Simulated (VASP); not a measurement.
A run of VASP 6.6.1 is set up as follows.

The input INCAR:

```
SYSTEM = Si2C
ALGO     = Normal         ! electronic algorithm
DIPOL    = 0.5 0.5 0.293
EDIFF    = 1E-6           ! SCF threshold, eV
ENCUT    = 520            ! plane-wave cutoff, eV
GGA      = PE             ! functional
GGA_COMPAT= .False.      
IDIPOL   = 3            
ISIF     = 2              ! what is computed and relaxed
ISMEAR   = 0              ! smearing method
ISPIN    = 2              ! spin polarisation
IVDW     = 12             ! dispersion correction
LASPH    = .True.         ! aspherical terms in the spheres
LCHARG   = .False.        ! write CHGCAR
LDIPOL   = .True.       
LORBIT   = 11             ! projections on sites
LREAL    = .False.        ! projectors in reciprocal space
LWAVE    = .False.        ! write WAVECAR
MAGMOM   = 0 0 2          ! initial moments
NBANDS   = 17             ! bands
NELM     = 200            ! most SCF steps
NELMDL   = -8           
PREC     = Accurate       ! precision mode
SIGMA    = 0.1            ! smearing width, eV
```

File KPOINTS:

```
k-points
0
Gamma
  9 9 1
  0 0 0
```

Contents of POSCAR:

```
Si2C
1.0
    3.8475254770      0.0000000000      0.0000000000
   -1.9237627385      3.3320548047      0.0000000000
    0.0000000000      0.0000000000     15.9707979058
Si C
2 1
Direct
    0.3333333333      0.6666666667      0.2799357886
    0.6666666667      0.3333333333      0.2504571170
    0.3333333333      1.0000000000      0.3496788269
```

Potentials or basis: VASP PAW PBE potentials, release 64 (Si, C).

Run with:

```bash
$ cat potpaw_PBE.64/Si/POTCAR potpaw_PBE.64/C/POTCAR > POTCAR
$ mpirun -np 1 vasp_std > vasp.out
```

Problem. Estimate the net moment.

Solution. 0.00 μB per cell.

Problem. Predict the dispersion energy per atom.

Solution. -0.143 eV.

Forces in eV/Å, atoms in the order of the input:
```
Si   1.561 -2.844 -0.739
Si  -0.743  0.213  0.736
C   -0.819  2.632  0.003
```

Timing: the PBE+D3(BJ) single point behind this (3 atoms in its input) took 13 min of wall time on one MPI rank of virtual AMD Turin. The host was shared with other jobs, which can slow a run.
